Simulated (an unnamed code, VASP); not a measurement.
Two plane-wave programs on Ti16Si32H

```xyz
49
Lattice="4.8081 8.2722 0.0000 4.8081 -8.2722 0.0000 -4.8081 0.0000 -8.5560" Properties=species:S:1:pos:R:3 pbc="T T T"
Ti    2.4093   -0.0107    0.0118
Ti    1.2063    2.0689   -2.1364
Ti    0.0160   -0.0173   -4.2713
Ti   -1.1945    2.0732   -6.4191
Ti    4.8053   -4.1347    0.0166
Ti    3.6343   -2.0727   -2.1646
Ti    2.4067   -4.1377   -4.2623
Ti    1.2170   -2.0713   -6.4299
Ti    4.7967    4.1315    0.0285
Ti    3.6264    6.1889   -2.1528
Ti    2.4138    4.1413   -4.2723
Ti    1.2150    6.2057   -6.4428
Ti    7.2087   -0.0149    0.0064
Ti    6.0176    2.0531   -2.1427
Ti    4.8076   -0.0118   -4.2808
Ti    3.6162    2.0758   -6.4249
Si    2.3949    2.6946    0.0141
Si    2.4075   -2.7193   -0.0208
Si    1.1007   -3.5917   -2.1305
Si    1.1963   -0.6119   -2.1194
Si    0.0080    2.6971   -4.2739
Si   -0.0122   -2.7071   -4.2990
Si   -1.2099   -3.5102   -6.4285
Si   -1.1852   -0.6265   -6.4165
Si    4.7959   -1.4355    0.0220
Si    4.8228   -6.8359    0.0097
Si    3.6107   -7.6429   -2.1396
Si    3.6372   -4.8030   -2.1328
Si    2.4401   -1.2711   -4.3405
Si    2.4183   -6.8487   -4.2710
Si    1.2162   -7.6265   -6.4198
Si    1.2137   -4.7796   -6.4155
Si    4.8040    6.8257   -0.0067
Si    4.8172    1.4314    0.0089
Si    3.6185    0.6408   -2.1365
Si    3.5842    3.4630   -2.1286
Si    2.4128    6.8466   -4.2797
Si    2.4174    1.4528   -4.2653
Si    1.2096    0.6373   -6.4221
Si    1.2219    3.4972   -6.4188
Si    7.2099    2.6912    0.0073
Si    7.2256   -2.7104   -0.0014
Si    6.0134   -3.5017   -2.1331
Si    6.0289   -0.6427   -2.1584
Si    4.8114    2.6942   -4.2715
Si    4.8502   -2.7165   -4.2952
Si    3.5942   -3.4964   -6.4145
Si    3.6557   -0.6229   -6.4590
H     2.2812   -2.6289   -3.1999
```

Alike in both runs: functional PBE; k mesh 1 × 1 × 1; occupations methfessel-paxton of order 1, width 0.1 eV; no spin polarisation.

The unnamed code relaxed the structure, and its values are those at the end. VASP's run is a single point on that final structure, the one shown.

|  | VASP | unnamed code |
| --- | --- | --- |
| version | VASP 6.6.1 | unnamed code |
| potentials or method | VASP PAW PBE potentials, release 64 (Ti_sv, Si, H) | plane-wave PAW DFT |
| plane-wave cutoff (eV) | 520 | 420 |
| valence electrons in the cell | 321 | 321 |

|  | VASP | unnamed code | unnamed code less VASP |
| --- | --- | --- | --- |
| rms of the force components (eV/Å) | 0.008 | 0.007 | -0.0008 |

Run times:

- unnamed code: 6.4 s of wall time on 8 threads of an Intel Xeon 6975P-C (Granite Rapids), started by `dft run input.yaml --threads 8 --pin off --max-ram 19783MiB --backend cpu --events-out ev --progress --plain --runs-dir out`.

Each run was timed once on a shared host, so it is rough. The unnamed code's time covers its whole relaxation, of 6 steps. The unnamed code was a development build. These times show the scale of the cost.
